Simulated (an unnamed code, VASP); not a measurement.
Ti: VASP beside the unnamed code

```
CELL_PARAMETERS angstrom
2.92996 0.00000 0.00000
-1.46498 2.53742 0.00000
0.00000 0.00000 4.62180
ATOMIC_POSITIONS crystal
Ti 0.33333 0.66667 0.75000
Ti 0.66667 0.33333 0.25000
```

Alike in both runs: task single point; functional HSE06; k mesh 8 × 8 × 6; occupations gaussian, width 0.05 eV; no spin polarisation.

|  | VASP | unnamed code |
| --- | --- | --- |
| version | VASP 6.6.1 | unnamed code |
| potentials or method | VASP PAW PBE potentials, release 64 (Ti_sv) | scalar-relativistic, plane waves, PAW |
| plane-wave cutoff (eV) | 520 | 600 |
| valence electrons in the cell | 24 | 24 |

```csv
,VASP,unnamed code,unnamed code less VASP
gap on the k mesh at the Fermi level (eV),none,none,-
pressure (GPa),-0.8,-0.2,+0.52
```

A gap of «none» marks a metal or a gap that the smearing closes. The unnamed code's warnings: filled band counts differ across k points, stress exchange threshold loose, stress scf threshold loose.
